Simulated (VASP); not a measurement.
# LiSiAs (P4/nmm) in VASP: single point with PBE

Aim: the single point of LiSiAs with PBE.

Program: VASP 6.6.1. These are calculated values, not measurements. Logs are shortened: lines on timing, memory, paths and dates and some standing lists are left out, and cuts for length are marked.

**1. The cell of the first run**

The structure is tetragonal, space group P4/nmm (No. 129). The conventional cell has a = 3.942 Å, b = 3.942 Å, c = 6.540 Å, α = 90.00°, β = 90.00°, γ = 90.00°. Within 3.2 Å of As (site symmetry 4mm) lie 4 Li at 2.45 Å and 5 Si at 2.78 to 2.92 Å. Within 4.0 Å of Si (site symmetry 4mm) lie 6 As at 2.78 to 3.76 Å and 4 Li at 3.04 Å and 8 Si at 3.39 to 3.94 Å. Li (site symmetry -4m2) has 4 As at 2.45 Å and 4 Li at 2.79 Å and 4 Si at 3.04 Å within 3.2 Å.

**2. Single point, PBE**

POSCAR reads:

```
LiSiAs
1.0
    3.9424690000      0.0000000000      0.0000000000
    0.0000000000      3.9424690000      0.0000000000
    0.0000000000      0.0000000000      6.5399340000
As Si Li
2 2 2
Direct
    0.0000000000      0.5000000000      0.7783000000
    0.5000000000      0.0000000000      0.2217000000
    0.0000000000      0.5000000000      0.3530000000
    0.5000000000      0.0000000000      0.6470000000
    0.0000000000      0.0000000000      0.0000000000
    0.5000000000      0.5000000000      0.0000000000
```

INCAR.step1 reads:

```
SYSTEM = LiSiAs
PREC = Accurate
ENCUT = 650
EDIFF = 1E-6
ISMEAR = -1
SIGMA = 0.1
LREAL = .False.
LASPH = .True.
NELM = 120
ALGO = Normal
ISIF = 2
LWAVE = .False.
LCHARG = .True.
GGA = PE
NBANDS = 21
GGA_COMPAT = .False.
NEDOS = 2001
LORBIT = 11
```

KPOINTS.step1 reads:

```
regular mesh
0
Gamma
  9 9 5
  0 0 0
```

INCAR.step2 reads:

```
SYSTEM = LiSiAs
PREC = Accurate
ENCUT = 650
EDIFF = 1E-6
ISMEAR = -5
SIGMA = 0.1
LREAL = .False.
LASPH = .True.
NELM = 120
ALGO = Normal
ISIF = 2
LWAVE = .False.
LCHARG = .False.
GGA = PE
LORBIT = 11
NBANDS = 21
NEDOS = 1001
ICHARG = 11
GGA_COMPAT = .False.
```

KPOINTS.step2 reads:

```
regular mesh
0
Gamma
  14 14 8
  0 0 0
```

Potentials or basis: VASP PAW PBE potentials, release 64 (As, Si, Li_sv).

Command:

```bash
cat potpaw_PBE.64/As/POTCAR potpaw_PBE.64/Si/POTCAR potpaw_PBE.64/Li_sv/POTCAR > POTCAR
cp INCAR.step1 INCAR
cp KPOINTS.step1 KPOINTS
mpirun -np 1 vasp_std > vasp.out
cp INCAR.step2 INCAR
cp KPOINTS.step2 KPOINTS
mpirun -np 1 vasp_std > vasp.out
```

OUTCAR:

```text
SYSTEM = LiSiAs
   PREC = Accurate
   ENCUT = 650
   EDIFF = 1E-6
   ISMEAR = -5
   LREAL = .False.
   LASPH = .True.
   NELM = 120
   ISIF = 2
   GGA = PE
   LORBIT = 11
   ICHARG = 11

 ion  position               nearest neighbor table
   1  0.000  0.500  0.778-   5 2.45   6 2.45   5 2.45   6 2.45   3 2.78   4 2.92   4 2.92   4 2.92
                             4 2.92
   2  0.500  0.000  0.222-   5 2.45   6 2.45   6 2.45   5 2.45   4 2.78   3 2.92   3 2.92   3 2.92
                             3 2.92
   3  0.000  0.500  0.353-   1 2.78   2 2.92   2 2.92   2 2.92   2 2.92
   4  0.500  0.000  0.647-   2 2.78   1 2.92   1 2.92   1 2.92   1 2.92
   5  0.000  0.000  0.000-   1 2.45   2 2.45   1 2.45   2 2.45
   6  0.500  0.500  0.000-   1 2.45   2 2.45   2 2.45   1 2.45

  LATTYP: Found a simple tetragonal cell.
 ALAT       =     3.9424690000
 C/A-ratio  =     1.6588422128

  Lattice vectors:

 A1 = (   3.9424690000,   0.0000000000,   0.0000000000)
 A2 = (   0.0000000000,   3.9424690000,   0.0000000000)
 A3 = (   0.0000000000,   0.0000000000,   6.5399340000)

Analysis of symmetry for initial positions (statically):
=====================================================================
 Subroutine PRICEL returns:
 Original cell was already a primitive cell.

 Routine SETGRP: Setting up the symmetry group for a
 simple tetragonal supercell.

 Subroutine GETGRP returns: Found 16 space group operations
 (whereof  8 operations were pure point group operations)
 out of a pool of 16 trial point group operations.

The static configuration has the point symmetry D_2d.
 The point group associated with its full space group is D_4h.

Analysis of symmetry for dynamics (positions and initial velocities):
=====================================================================
 Subroutine PRICEL returns:
 Original cell was already a primitive cell.

 Routine SETGRP: Setting up the symmetry group for a
 simple tetragonal supercell.

 Subroutine GETGRP returns: Found 16 space group operations
 (whereof  8 operations were pure point group operations)
 out of a pool of 16 trial point group operations.

The dynamic configuration has the point symmetry D_2d.
 The point group associated with its full space group is D_4h.

 Subroutine INISYM returns: Found 16 space group operations
 (whereof  8 operations are pure point group operations),
 and found     1 'primitive' translations

----------------------------------------------------------------------------------------

                                     Primitive cell

  volume of cell :     101.6506

  direct lattice vectors                    reciprocal lattice vectors
     3.942469000  0.000000000  0.000000000     0.253648158  0.000000000  0.000000000
     0.000000000  3.942469000  0.000000000     0.000000000  0.253648158  0.000000000
     0.000000000  0.000000000  6.539934000     0.000000000  0.000000000  0.152906742

  length of vectors
     3.942469000  3.942469000  6.539934000     0.253648158  0.253648158  0.152906742

  position of ions in fractional coordinates (direct lattice)
     0.000000000  0.500000000  0.778300000
     0.500000000  0.000000000  0.221700000
     0.000000000  0.500000000  0.353000000
     0.500000000  0.000000000  0.647000000
     0.000000000  0.000000000  0.000000000
     0.500000000  0.500000000  0.000000000

  ion indices of the primitive-cell ions
   primitive index   ion index
                 1           1
                 2           2
                 3           3
                 4           4
                 5           5
                 6           6

----------------------------------------------------------------------------------------

 KPOINTS: regular mesh

Automatic generation of k-mesh.
 Grid dimensions read from file:
 generate k-points for:   14   14    8

 Generating k-lattice:

  Cartesian coordinates                     Fractional coordinates (reciprocal lattice)
     0.018117726  0.000000000  0.000000000     0.071428571  0.000000000  0.000000000
     0.000000000  0.018117726  0.000000000     0.000000000  0.071428571  0.000000000
     0.000000000  0.000000000  0.019113343     0.000000000  0.000000000  0.125000000

  Length of vectors
     0.018117726  0.018117726  0.019113343

  Shift w.r.t. Gamma in fractional coordinates (k-lattice)
     0.000000000  0.000000000  0.000000000

 TETIRR: Found   2352 inequivalent tetrahedra from     9408

 Subroutine IBZKPT returns following result:
 ===========================================

 Found    180 irreducible k-points:

 Following reciprocal coordinates:
            Coordinates               Weight
  0.000000  0.000000  0.000000      1.000000
  0.071429  0.000000  0.000000      4.000000
  0.142857  0.000000  0.000000      4.000000
  0.214286  0.000000  0.000000      4.000000
  0.285714  0.000000  0.000000      4.000000
  0.357143  0.000000  0.000000      4.000000
[... 16 lines left out ...]
  0.285714  0.214286  0.000000      8.000000
  0.357143  0.214286  0.000000      8.000000
 [... further k-points ...]
   k-points           NKPTS =    180   k-points in BZ     NKDIM =    180   number of bands    NBANDS=     21
   number of dos      NEDOS =   1001   number of ions     NIONS =      6
   total plane-waves  NPLWV =  69984
   dimension x,y,z NGX =    36 NGY =   36 NGZ =   54
   dimension x,y,z NGXF=    72 NGYF=   72 NGZF=  108
   ions per type =               2   2   2
   NGX,Y,Z   is equivalent  to a cutoff of  15.18, 15.18, 13.73 a.u.
   NGXF,Y,Z  is equivalent  to a cutoff of  30.36, 30.36, 27.45 a.u.
 SYSTEM =  LiSiAs
   PREC   = accura    normal or accurate (medium, high low for compatibility)
   ISTART =      0    job   : 0-new  1-cont  2-samecut
   ICHARG =     11    charge: 1-file 2-atom 10-const
   ISPIN  =      1    spin polarized calculation?
   LNONCOLLINEAR =      F non collinear calculations
   LSORBIT =      F    spin-orbit coupling
   LASPH  =      T    aspherical Exc in radial PAW
   ENCUT  =  650.0 eV  47.77 Ry    6.91 a.u.   8.20  8.20 13.60*2*pi/ulx,y,z
   NELM   =    120;   NELMIN=  2; NELMDL=  0     # of ELM steps
   EDIFF  = 0.1E-05   stopping-criterion for ELM
   LREAL  =      F    real-space projection
   EDIFFG = 0.1E-04   stopping-criterion for IOM
   NSW    =      0    number of steps for IOM
   IBRION =     -1    ionic relax: 0-MD 1-quasi-New 2-CG
   NFREE  =      0    steps in history (QN), initial steepest desc. (CG)
   ISIF   =      2    stress and relaxation
   ISYM   =      2    0-nonsym 1-usesym 2-fastsym
   POTIM  = 0.5000    time-step for ionic-motion
   TEBEG  =    0.0;   TEEND  =   0.0 temperature during run
   PSTRESS=    0.0 pullay stress
   NELECT =      24.0000    total number of electrons
   NUPDOWN=      -1.0000    fix difference up-down
   EMIN   =  10.00;   EMAX   =-10.00  energy-range for DOS
   EFERMI =   0.00;   METHOD = LEGACY
   ISMEAR =    -5;   SIGMA  =   0.10  broadening in eV -4-tet -1-fermi 0-gaus
   EFERMI_NEDOS =   21; number of points for ismear=-14 and -15
   IALGO  =     38    algorithm
   IMIX   =      4    mixing-type and parameters
     AMIX     =   0.40;   BMIX     =  1.00
     AMIX_MAG =   1.60;   BMIX_MAG =  1.00
  volume/ion in A,a.u.               =      16.94       114.33
  Fermi-wavevector in a.u.,A,eV,Ry     =   1.011832  1.912086 13.929711  1.023805
  Thomas-Fermi vector in A             =   2.144906
   LORBIT       =     11    0 simple, 1 ext, 2 COOP (PROOUT), +10 PAW based schemes
   GGA     = PE    functional components
   LHFCALC =     F    Hartree Fock is set to
   AEXX    =    0.0000 exact exchange contribution
   IVDW    =     0    specifies the selected vdW correction
   LEPSILON=     F    determine dielectric tensor
   LRPA    =     F    only Hartree local field effects (RPA)
 non-spin polarized calculation
 Fermi weights with tetrahedron method with Bloechl corrections
  energy-cutoff  :      650.00
  volume of cell :      101.65
 maximum number of plane-waves:      3851
 NGX is ok and might be reduce to    36

 number of electron      23.9999991 magnetization

 Free energy of the ion-electron system (eV)
  ---------------------------------------------------
  ext. energy  EPLUGINS =         0.00000000
  ---------------------------------------------------
  free energy    TOTEN  =       -23.26863173 eV

  energy without entropy =      -23.26863173  energy(sigma->0) =      -23.26863173

 E-fermi :   5.5255     XC(G=0):  -9.8125

 val. band max:        5.6317408862   @ k =   0.4286   0.0000   0.2500
 cond. band min:       5.4556258462   @ k =   0.5000   0.1429   0.3750
 fundamental gap:     -0.1761150400
 Fermi energy:         5.5255116327

 k-point     1 :       0.0000    0.0000    0.0000
  band No.  band energies     occupation
      1     -40.5838      2.00000
      2     -40.5448      2.00000
      3      -7.1719      2.00000
      4      -5.7932      2.00000
      5      -1.6523      2.00000
      6       0.1691      2.00000
[... 13 lines left out ...]
     20       9.8351      0.00000
     21      12.9265      0.00000

 k-point     2 :       0.0714    0.0000    0.0000
  band No.  band energies     occupation
      1     -40.5833      2.00000
      2     -40.5453      2.00000
      3      -7.1350      2.00000
      4      -5.7670      2.00000
      5      -1.6373      2.00000
      6      -0.0880      2.00000
[... 13 lines left out ...]
     20       9.7018      0.00000
     21      12.5428      0.00000

 k-point     3 :       0.1429    0.0000    0.0000
  band No.  band energies     occupation
      1     -40.5818      2.00000
      2     -40.5466      2.00000
      3      -7.0250      2.00000
      4      -5.6928      2.00000
      5      -1.6006      2.00000
      6      -0.6480      2.00000
[... 13 lines left out ...]
     20      10.1222      0.00000
     21      11.7852      0.00000

 k-point     4 :       0.2143    0.0000    0.0000
  band No.  band energies     occupation
      1     -40.5794      2.00000
      2     -40.5488      2.00000
      3      -6.8459      2.00000
      4      -5.5865      2.00000
      5      -1.5725      2.00000
      6      -1.2689      2.00000
[... 13 lines left out ...]
     20      11.0025      0.00000
     21      11.0506      0.00000

 k-point     5 :       0.2857    0.0000    0.0000
  band No.  band energies     occupation
      1     -40.5762      2.00000
      2     -40.5518      2.00000
      3      -6.6048      2.00000
      4      -5.4810      2.00000
      5      -1.8250      2.00000
      6      -1.6145      2.00000
[... 13 lines left out ...]
     20      10.6959      0.00000
     21      11.4169      0.00000
[... 382 lines left out ...]
     20      10.8701      0.00000
     21      11.1045      0.00000

 k-point    22 :       0.2143    0.2143    0.0000
  band No.  band energies     occupation
      1     -40.5759      2.00000
      2     -40.5520      2.00000
      3      -6.5385      2.00000
      4      -5.4073      2.00000
      5      -1.4885      2.00000
      6      -1.4698      2.00000
[... 13 lines left out ...]
     20      11.1414      0.00000
     21      11.6905      0.00000

 k-point    23 :       0.2857    0.2143    0.0000
  band No.  band energies     occupation
      1     -40.5734      2.00000
      2     -40.5543      2.00000
      3      -6.3143      2.00000
      4      -5.3197      2.00000
      5      -1.6931      2.00000
      6      -1.4982      2.00000
[... 13 lines left out ...]
     20      11.3259      0.00000
     21      11.9480      0.00000

 k-point    24 :       0.3571    0.2143    0.0000
  band No.  band energies     occupation
      1     -40.5704      2.00000
      2     -40.5571      2.00000
      3      -6.0494      2.00000
      4      -5.2820      2.00000
      5      -1.9119      2.00000
      6      -1.5980      2.00000
[... 13 lines left out ...]
     20      11.2377      0.00000
     21      11.8951      0.00000

 [... further k-points ...]

------------------------ aborting loop because EDIFF is reached ----------------------------------------

  FORCE on cell =-STRESS in cart. coord.  units (eV):
  Direction    XX          YY          ZZ          XY          YZ          ZX
  --------------------------------------------------------------------------------------
  -------------------------------------------------------------------------------------
  Total        1.8362776      1.8362776     -1.4823592      0.0000000      0.0000000      0.0000000
  in kB       28.9426962     28.9426962    -23.3643710      0.0000000      0.0000000      0.0000000
  external PRESSURE =      11.5070071 kB  Pullay stress =       0.0000000 kB

 VOLUME and BASIS-vectors are now :
 -----------------------------------------------------------------------------
  energy-cutoff  :      650.00
  volume of cell :      101.65
      direct lattice vectors                 reciprocal lattice vectors
     3.942469000  0.000000000  0.000000000     0.253648158  0.000000000  0.000000000
     0.000000000  3.942469000  0.000000000     0.000000000  0.253648158  0.000000000
     0.000000000  0.000000000  6.539934000     0.000000000  0.000000000  0.152906742

 POSITION                                       TOTAL-FORCE (eV/Angst)
 -----------------------------------------------------------------------------------
      0.00000      1.97123      5.09003        -0.000000     -0.000000     -2.153016
      1.97123      0.00000      1.44990        -0.000000      0.000000      2.153016
      0.00000      1.97123      2.30860         0.000000     -0.000000     -0.392369
      1.97123      0.00000      4.23134        -0.000000     -0.000000      0.392369
      0.00000      0.00000      0.00000        -0.000000      0.000000      0.000000
      1.97123      1.97123      0.00000         0.000000     -0.000000      0.000000
 -----------------------------------------------------------------------------------
    total drift:                                0.000000      0.000000      0.000000

  FREE ENERGIE OF THE ION-ELECTRON SYSTEM (eV)
  ---------------------------------------------------
  free  energy   TOTEN  =       -23.2686317322 eV

  energy  without entropy=      -23.2686317322  energy(sigma->0) =      -23.26863173

 total charge

# of ion       s       p       d       tot
------------------------------------------
    1        1.253   1.481   0.030   2.764
    2        1.253   1.481   0.030   2.764
    3        0.942   0.550   0.000   1.492
    4        0.942   0.550   0.000   1.492
    5        2.035   0.085   0.000   2.120
    6        2.035   0.085   0.000   2.120
--------------------------------------------------
tot          8.462   4.232   0.060  12.754
```

Run time: 7.9 min. Hardware: 1 thread of Intel Xeon 8481C, shared host; peak memory 0.6 GiB.

Results:

```
Valence electrons inside the program's atomic spheres : As 2.76; Si 1.49; Li 2.12
```
